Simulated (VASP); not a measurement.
Here is a VASP 6.6.1 calculation.

The input POSCAR:

```
H
1.0
   11.0000000000      0.0000000000      0.0000000000
    0.0000000000     11.0000000000      0.0000000000
    0.0000000000      0.0000000000     11.0000000000
H
2
Direct
    0.5000000000      0.5000000000      0.5336956779
    0.5000000000      0.5000000000      0.4663043221
```

INCAR.step1

```
PREC = Accurate ; ENCUT = 440
ISMEAR = 0 ; SIGMA = 0.01
LREAL = False ; LASPH = True
NELM = 120 ; NBANDS = 8
GGA = PE ; ALGO = Normal
EDIFF = 1E-5 ; LWAVE = True
LCHARG = False ; GGA_COMPAT = False
NELMDL = -8
```

The input INCAR.step2:

```
PREC = Accurate ; ENCUT = 440
EDIFF = 1E-6 ; ISMEAR = 0
SIGMA = 0.01 ; LREAL = False
LASPH = True ; NELM = 120
ALGO = Normal ; ISIF = 2
LWAVE = False ; LCHARG = False
METAGGA = R2SCAN ; LMIXTAU = True
NBANDS = 8 ; ISTART = 1
GGA_COMPAT = False
```

The input KPOINTS:

```
Automatic mesh
0
Gamma
  1 1 1
```

Potentials or basis: VASP PAW PBE potentials, release 64 (H).

Command:

```console
$ cat potpaw_PBE.64/H/POTCAR > POTCAR
$ cp INCAR.step1 INCAR
$ mpirun -np 1 vasp_gam > vasp.out
$ cp INCAR.step2 INCAR
$ mpirun -np 1 vasp_gam > vasp.out
```

Q: Estimate the gap between the frontier levels.

A: 10.86 eV.

Q: Estimate the largest force.

A: 0.019 eV/Å.

Forces on the atoms (eV/Å):
```
H    0.000  0.000  0.019
H    0.000  0.000 -0.019
```

Caveat: the PAW data sets were made with another functional, which shifts forces and pressure a little.

Timing: the r2SCAN single point behind this (2 atoms in its input) took 4.8 min (wall time) on one MPI rank of Intel Xeon (Emerald Rapids). The host was shared, so the time is rough.
